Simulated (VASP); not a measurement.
Wanted: the native input for a VASP 6.6.1 run.

* Task: electric field gradients
* Functional: PBE
* Potentials or basis: VASP PAW PBE potentials, release 64 (K_sv, Br)
* Cutoff: 400 eV
* k mesh: 6 × 6 × 6
* Occupations: fermi-dirac, width 0.01 eV
* Spin: no spin polarisation
* Dipole correction: no
* Further INCAR settings: ALGO = Normal; EDIFF = 1e-08; NBANDS = 15

The structure of KBr lies in POSCAR:

```
KBr
1.0
    0.0000000000      3.2258590210      3.2258590210
    3.2258590210      0.0000000000      3.2258590210
    3.2258590210      3.2258590210      0.0000000000
K Br
1 1
Direct
    0.0000000000      0.0000000000      0.0000000000
    0.5000000000      0.5000000000      0.5000000000
```

The input as run:

INCAR

```
SYSTEM = KBr
ALGO     = Normal         ! electronic algorithm
EDIFF    = 1E-8           ! SCF threshold, eV
ENCUT    = 400            ! plane-wave cutoff, eV
GGA      = PE             ! functional
GGA_COMPAT= .FALSE.      
ISIF     = 2              ! what is computed and relaxed
ISMEAR   = -1             ! smearing method
LASPH    = .TRUE.         ! aspherical terms in the spheres
LCHARG   = .FALSE.        ! write CHGCAR
LEFG     = .TRUE.       
LREAL    = .FALSE.        ! projectors in reciprocal space
LWAVE    = .FALSE.        ! write WAVECAR
NBANDS   = 15             ! bands
NELM     = 120            ! most SCF steps
PREC     = Accurate       ! precision mode
SIGMA    = 0.01           ! smearing width, eV
```

KPOINTS

```
k-points
0
G
  6 6 6
  0 0 0
```

Potentials or basis: VASP PAW PBE potentials, release 64 (K_sv, Br).

Run with:

```bash
$ cat potpaw_PBE.64/K_sv/POTCAR potpaw_PBE.64/Br/POTCAR > POTCAR
$ mpirun -np 1 vasp_std > vasp.out
```

It gave:

- Pressure: 2.1 GPa
- Band gap on the k mesh: 4.62 eV
- Largest electric field gradient by atom: under 0.05 V/Å² on every atom

Run time: 19 s on 1 thread of AMD EPYC 7R13 Processor (Zen 3) (shared host), peak memory 0.13 GiB.
